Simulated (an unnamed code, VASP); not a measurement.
**One calculation of Cs2H3, two programs**

File INCAR:

```
PREC     = Accurate       # precision mode
ENCUT    = 600            # plane-wave cutoff, eV
EDIFF    = 1E-7           # SCF threshold, eV
ISMEAR   = 0              # smearing method
SIGMA    = 0.1            # smearing width, eV
LREAL    = F              # projectors in reciprocal space
LASPH    = T              # aspherical terms in the spheres
NELM     = 60             # most SCF steps
ALGO     = Normal         # electronic algorithm
ISIF     = 3              # what is computed and relaxed
LWAVE    = F              # write WAVECAR
LCHARG   = F              # write CHGCAR
GGA      = PE             # functional
IBRION   = 2              # ionic algorithm
NSW      = 100            # ionic steps
EDIFFG   = -0.01          # ionic threshold
```

File KPOINTS:

```
regular mesh
0
Gamma
  6 6 10
```

POSCAR

```
Cs2H3
1.0
    7.4376065121      0.0000000000      0.0000000000
   -3.7188032560      6.4411561828      0.0000000000
    0.0000000000      0.0000000000      4.0801604115
Cs H
2 3
Direct
    0.3333333333      0.6666666667      0.5000000000
    0.6666666667      0.3333333333      0.5000000000
    0.5000000000      0.0000000000      0.0000000000
    0.0000000000      0.5000000000      0.0000000000
    0.5000000000      0.5000000000      0.0000000000
```

Input for the unnamed code:

```yaml
crystal:
  lattice:
    - [7.4376065121, 0.0, 0.0]
    - [-3.718803256, 6.4411561828, 0.0]
    - [0.0, 0.0, 4.0801604115]
  atoms:
    - { symbol: Cs, position: [0.3333333333, 0.6666666667, 0.5] }
    - { symbol: Cs, position: [0.6666666667, 0.3333333333, 0.5] }
    - { symbol: H, position: [0.5, 0.0, 0.0] }
    - { symbol: H, position: [0.0, 0.5, 0.0] }
    - { symbol: H, position: [0.5, 0.5, 0.0] }
basis:
  ecutwfc: 420
kpoints:
  mp_grid: { grid: [6, 6, 10] }
hamiltonian:
  xc: pbe
scf:
  occupations: { method: gaussian, width: 0.1 }
output:
  forces: true
  stress: true
  eigenvalues: true
relax:
  adjacent_minimum: "off"
  f_tol: 0.01
  max_steps: 80
  cell: { stress_tol: 0.05 }
```

Alike in both runs: task relaxation of cell and atoms; functional PBE; k mesh 6 × 6 × 10; occupations gaussian, width 0.1 eV; no spin polarisation.

```csv
,VASP,unnamed code
version,VASP 6.6.1,unnamed code
potentials or method,"VASP PAW PBE potentials, release 64 (Cs_sv, H)","scalar-relativistic, plane waves, PAW"
plane-wave cutoff (eV),600,420
valence electrons in the cell,21,21
```

VASP gave:

```
gap on the k mesh at the Fermi level, each at its own relaxed structure (eV)  : none
relaxed volume (Å³/atom)                                                      : 41.73
relaxed length of the cell vector where the two differ most in proportion (Å) : 7.671
```

**Question.** Estimate the unnamed code's values.

**Answer.** gap on the k mesh at the Fermi level, each at its own relaxed structure (eV): none; relaxed volume (Å³/atom): 41.46; relaxed length of the cell vector where the two differ most in proportion (Å): 7.644.

A gap of «none» marks a metal or a gap that the smearing closes.

Neither program's run includes spin-orbit coupling.

Time and hardware:

- unnamed code: 25 s of wall time on 1 thread of an Intel Xeon Platinum 8488C (Sapphire Rapids), started by `dft run input.yaml --threads 1 --pin off --max-ram 2560MiB --backend cpu --events-out ev --progress --plain --runs-dir out`.

Each time is that of a single run on a shared host, so it is rough. The unnamed code's time covers its whole relaxation, of 4 steps. The unnamed code was a development build.
